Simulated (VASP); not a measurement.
# TmCl (Pm-3m) in VASP: single point with PBE

Aim: the single point of TmCl with PBE.

Everything below comes from runs of VASP 6.6.1. Logs are shortened: lines on timing, memory, paths and dates and some standing lists are left out, and cuts for length are marked.

## 1. The cell of the first run

It takes space group Pm-3m (No. 221, cubic). The conventional cell has a = 3.452 Å, b = 3.452 Å, c = 3.452 Å, α = 90.00°, β = 90.00°, γ = 90.00°. Tm (site symmetry m-3m) has 8 Cl at 2.99 Å and 6 Tm at 3.45 Å within 3.9 Å. Within 3.9 Å of Cl (site symmetry m-3m) lie 8 Tm at 2.99 Å and 6 Cl at 3.45 Å.

The cell was generated, and may not be a known phase.

## 2. Single point, PBE

Contents of INCAR:

```
ALGO = Normal
EDIFF = 1E-6
ENCUT = 600
GGA = PE
GGA_COMPAT = False
ISIF = 2
ISMEAR = 0
LASPH = True
LCHARG = True
LELF = True
LMAXMIX = 6
LREAL = False
LVHAR = True
LWAVE = False
NBANDS = 22
NELM = 200
PREC = Accurate
SIGMA = 0.1
```

Contents of KPOINTS:

```
k-points
0
Gamma
  6 6 6
```

Contents of POSCAR:

```
TmCl
1.0
    3.4519715976      0.0000000000      0.0000000000
    0.0000000000      3.4519715976      0.0000000000
    0.0000000000      0.0000000000      3.4519715976
Tm Cl
1 1
Direct
    0.0000000000      0.0000000000      0.0000000000
    0.5000000000      0.5000000000      0.5000000000
```

Potentials or basis: VASP PAW PBE potentials, release 64 (Tm, Cl).

The run is started by

```console
$ cat potpaw_PBE.64/Tm/POTCAR potpaw_PBE.64/Cl/POTCAR > POTCAR
$ mpirun -np 1 vasp_std > vasp.out
```

OUTCAR:

```text
EDIFF = 1E-6
   ENCUT = 600
   GGA = PE
   ISIF = 2
   ISMEAR = 0
   LASPH = True
   LREAL = False
   NELM = 200
   PREC = Accurate

 ion  position               nearest neighbor table
   1  0.000  0.000  0.000-   2 2.99   2 2.99   2 2.99   2 2.99   2 2.99   2 2.99   2 2.99   2 2.99

   2  0.500  0.500  0.500-   1 2.99   1 2.99   1 2.99   1 2.99   1 2.99   1 2.99   1 2.99   1 2.99

  LATTYP: Found a simple cubic cell.
 ALAT       =     3.4519715976

  Lattice vectors:

 A1 = (   3.4519715976,   0.0000000000,   0.0000000000)
 A2 = (   0.0000000000,   3.4519715976,   0.0000000000)
 A3 = (   0.0000000000,   0.0000000000,   3.4519715976)

Analysis of symmetry for initial positions (statically):
=====================================================================
 Subroutine PRICEL returns:
 Original cell was already a primitive cell.

 Routine SETGRP: Setting up the symmetry group for a
 simple cubic supercell.

 Subroutine GETGRP returns: Found 48 space group operations
 (whereof 48 operations were pure point group operations)
 out of a pool of 48 trial point group operations.

The static configuration has the point symmetry O_h .

Analysis of symmetry for dynamics (positions and initial velocities):
=====================================================================
 Subroutine PRICEL returns:
 Original cell was already a primitive cell.

 Routine SETGRP: Setting up the symmetry group for a
 simple cubic supercell.

 Subroutine GETGRP returns: Found 48 space group operations
 (whereof 48 operations were pure point group operations)
 out of a pool of 48 trial point group operations.

The dynamic configuration has the point symmetry O_h .

 Subroutine INISYM returns: Found 48 space group operations
 (whereof 48 operations are pure point group operations),
 and found     1 'primitive' translations

----------------------------------------------------------------------------------------

                                     Primitive cell

  volume of cell :      41.1341

  direct lattice vectors                    reciprocal lattice vectors
     3.451971598  0.000000000  0.000000000     0.289689521  0.000000000  0.000000000
     0.000000000  3.451971598  0.000000000     0.000000000  0.289689521  0.000000000
     0.000000000  0.000000000  3.451971598     0.000000000  0.000000000  0.289689521

  length of vectors
     3.451971598  3.451971598  3.451971598     0.289689521  0.289689521  0.289689521

[... 71 lines left out ...]
   LSORBIT =      F    spin-orbit coupling
   LASPH  =      T    aspherical Exc in radial PAW
   ENCUT  =  600.0 eV  44.10 Ry    6.64 a.u.   6.89  6.89  6.89*2*pi/ulx,y,z
   NELM   =    200;   NELMIN=  2; NELMDL= -5     # of ELM steps
   EDIFF  = 0.1E-05   stopping-criterion for ELM
   LREAL  =      F    real-space projection
   EDIFFG = 0.1E-04   stopping-criterion for IOM
   NSW    =      0    number of steps for IOM
   IBRION =     -1    ionic relax: 0-MD 1-quasi-New 2-CG
   NFREE  =      0    steps in history (QN), initial steepest desc. (CG)
   ISIF   =      2    stress and relaxation
   ISYM   =      2    0-nonsym 1-usesym 2-fastsym
   POTIM  = 0.5000    time-step for ionic-motion
   TEBEG  =    0.0;   TEEND  =   0.0 temperature during run
   PSTRESS=    0.0 pullay stress
   NELECT =      30.0000    total number of electrons
   NUPDOWN=      -1.0000    fix difference up-down
   EMIN   =  10.00;   EMAX   =-10.00  energy-range for DOS
   EFERMI =   0.00;   METHOD = LEGACY
   ISMEAR =     0;   SIGMA  =   0.10  broadening in eV -4-tet -1-fermi 0-gaus
   EFERMI_NEDOS =   21; number of points for ismear=-14 and -15
   IALGO  =     38    algorithm
   IMIX   =      4    mixing-type and parameters
     AMIX     =   0.40;   BMIX     =  1.00
     AMIX_MAG =   1.60;   BMIX_MAG =  1.00
  volume/ion in A,a.u.               =      20.57       138.79
  Fermi-wavevector in a.u.,A,eV,Ry     =   1.473606  2.784711 29.545249  2.171515
  Thomas-Fermi vector in A             =   2.588479
   LORBIT       =      0    0 simple, 1 ext, 2 COOP (PROOUT), +10 PAW based schemes
   GGA     = PE    functional components
   LHFCALC =     F    Hartree Fock is set to
   AEXX    =    0.0000 exact exchange contribution
   IVDW    =     0    specifies the selected vdW correction
   LEPSILON=     F    determine dielectric tensor
   LRPA    =     F    only Hartree local field effects (RPA)
 non-spin polarized calculation
 Gauss-broadening in eV      SIGMA  =   0.10
  energy-cutoff  :      600.00
  volume of cell :       41.13
 maximum number of plane-waves:      1406
 NGX is ok and might be reduce to    28

 number of electron      29.9999995 magnetization

 Free energy of the ion-electron system (eV)
  ---------------------------------------------------
  ext. energy  EPLUGINS =         0.00000000
  ---------------------------------------------------
  free energy    TOTEN  =        -7.79469057 eV

  energy without entropy =       -7.72459848  energy(sigma->0) =       -7.75964453

 E-fermi :   6.3913     XC(G=0): -10.9361

 val. band max:        6.3798053602   @ k =   0.5000   0.5000   0.0000
 cond. band min:       6.3939228211   @ k =   0.3333   0.0000   0.0000
 fundamental gap:      0.0141174609
 Fermi energy:         6.3913336996

 k-point     1 :       0.0000    0.0000    0.0000
  band No.  band energies     occupation
      1     -43.7881      2.00000
      2     -17.1854      2.00000
      3     -17.1854      2.00000
      4     -17.1854      2.00000
      5     -12.8458      2.00000
      6       0.2717      2.00000
[... 489 lines left out ...]
     21      11.1634      0.00000
     22      13.9487      0.00000

------------------------ aborting loop because EDIFF is reached ----------------------------------------

  FORCE on cell =-STRESS in cart. coord.  units (eV):
  Direction    XX          YY          ZZ          XY          YZ          ZX
  --------------------------------------------------------------------------------------
  -------------------------------------------------------------------------------------
  Total        0.4652808      0.4652808      0.4652808      0.0000000      0.0000000      0.0000000
  in kB       18.1227471     18.1227471     18.1227471      0.0000000      0.0000000      0.0000000
  external PRESSURE =      18.1227471 kB  Pullay stress =       0.0000000 kB

 VOLUME and BASIS-vectors are now :
 -----------------------------------------------------------------------------
  energy-cutoff  :      600.00
  volume of cell :       41.13
      direct lattice vectors                 reciprocal lattice vectors
     3.451971598  0.000000000  0.000000000     0.289689521  0.000000000  0.000000000
     0.000000000  3.451971598  0.000000000     0.000000000  0.289689521  0.000000000
     0.000000000  0.000000000  3.451971598     0.000000000  0.000000000  0.289689521

 POSITION                                       TOTAL-FORCE (eV/Angst)
 -----------------------------------------------------------------------------------
      0.00000      0.00000      0.00000         0.000000      0.000000      0.000000
      1.72599      1.72599      1.72599         0.000000      0.000000      0.000000
 -----------------------------------------------------------------------------------
    total drift:                               -0.000000      0.000000     -0.000000

  FREE ENERGIE OF THE ION-ELECTRON SYSTEM (eV)
  ---------------------------------------------------
  free  energy   TOTEN  =        -7.7946905741 eV

  energy  without entropy=       -7.7245984823  energy(sigma->0) =       -7.75964453
```

OSZICAR:

```text
N       E                     dE             d eps       ncg     rms          rms(c)
DAV:   1     0.206390493531E+03    0.20639E+03   -0.11897E+04  1218   0.943E+03
DAV:   2     0.227808032230E+02   -0.18361E+03   -0.17070E+03  1178   0.845E+02
DAV:   3    -0.483664612364E+01   -0.27617E+02   -0.26959E+02  1284   0.162E+02
DAV:   4    -0.816502958977E+01   -0.33284E+01   -0.33085E+01  1512   0.506E+01
[... 26 lines left out ...]
DAV:  31    -0.779469921505E+01    0.22128E-04   -0.46859E-05  1146   0.127E-01    0.770E-01
DAV:  32    -0.779469418570E+01    0.50294E-05   -0.19048E-05  1102   0.834E-02    0.538E-01
DAV:  33    -0.779469187037E+01    0.23153E-05   -0.28351E-06   996   0.339E-02    0.191E-01
DAV:  34    -0.779469086580E+01    0.10046E-05   -0.37144E-06   784   0.339E-02    0.647E-02
DAV:  35    -0.779469057413E+01    0.29166E-06   -0.61624E-07   556   0.146E-02
   1 F= -.77946906E+01 E0= -.77596445E+01  d E =-.700921E-01
```

Run time: 2.2 min. Hardware: 1 thread of Intel Xeon 8481C, shared host; peak memory 0.18 GiB.

Results:

- Free energy: -7.7947 eV
- Pressure: 1.8 GPa
- Band gap on the k mesh: zero (bands 15 and 16 overlap by 0.01 eV)

Caveat: spin-orbit coupling is left out, which moves the levels of the heavy elements; the run has no spin polarisation; semilocal functionals describe open f shells poorly, which spoils levels, moments and volumes.
